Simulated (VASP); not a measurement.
Wanted: the native input for a VASP 6.6.1 run.

```yaml
Task: relaxation of cell and atoms
Functional: PBE
Potentials_or_basis: VASP PAW PBE potentials, release 64 (I, Si)
Cutoff: 500 eV
k_mesh: 4 × 4 × 4
Occupations: gaussian, width 0.01 eV
Spin: no spin polarisation
Dipole_correction: no
Further_INCAR_settings: ALGO = Normal; EDIFF = 1e-07; IBRION = 2; EDIFFG = -0.01; NSW = 60; ISIF = 3
```

The structure of Si6I lies in POSCAR:

```
Si6I
1.0
    5.1706490000      0.0000000000      0.0000000000
    0.0000000000      5.1706490000      0.0000000000
    0.0000000000      0.0000000000      5.1706490000
I Si
1 6
Direct
    0.5000000000      0.5000000000      0.5000000000
    0.0000000000      0.0000000000      0.3019000000
    0.0000000000      0.0000000000      0.6981000000
    0.3019000000      0.0000000000      0.0000000000
    0.6981000000      0.0000000000      0.0000000000
    0.0000000000      0.3019000000      0.0000000000
    0.0000000000      0.6981000000      0.0000000000
```

One way to write it, as run:

INCAR

```
SYSTEM = Si6I
  PREC = Accurate
  ENCUT = 500
  EDIFF = 1E-7
  ISMEAR = 0
  SIGMA = 0.01
  LREAL = .False.
  LASPH = .True.
  NELM = 120
  ALGO = Normal
  ISIF = 3
  LWAVE = .False.
  LCHARG = .False.
  GGA = PE
  IBRION = 2
  NSW = 60
  EDIFFG = -0.01
  GGA_COMPAT = .False.
  NELMIN = 4
```

KPOINTS

```
Automatic mesh
0
Gamma
  4 4 4
  0 0 0
```

Potentials or basis: VASP PAW PBE potentials, release 64 (I, Si).

Launch:

```console
$ cat potpaw_PBE.64/I/POTCAR potpaw_PBE.64/Si/POTCAR > POTCAR
$ mpirun -np 1 vasp_std > vasp.out
```

It gave:

```
Relaxed volume                        : 27.66 Å³/atom
Relaxed cell                          : a = 5.785 Å, b = 5.785 Å, c = 5.785 Å, α = 90.00°, β = 90.00°, γ = 90.00°
Space group after relaxing (to 0.1 Å) : Pm-3m (No. 221)
Energy gained by relaxing             : 568.0 meV/atom
Ionic steps                           : 7
Pressure after relaxing               : 0.0 GPa
Largest force after relaxing          : 0.004 eV/Å
Band gap on the k mesh                : zero (an odd number of electrons rules out a gap without spin polarisation)
```

Caveat: the volume moved by over 15 % at a fixed basis, so the end points are rough; spin-orbit coupling is left out, which moves the levels of the heavy elements; an odd number of electrons without spin polarisation forces a metal; a magnetic or distorted state may lie lower.

Wall time 2.6 min on 1 thread of Intel Xeon 8481C (shared host), peak memory 0.25 GiB.
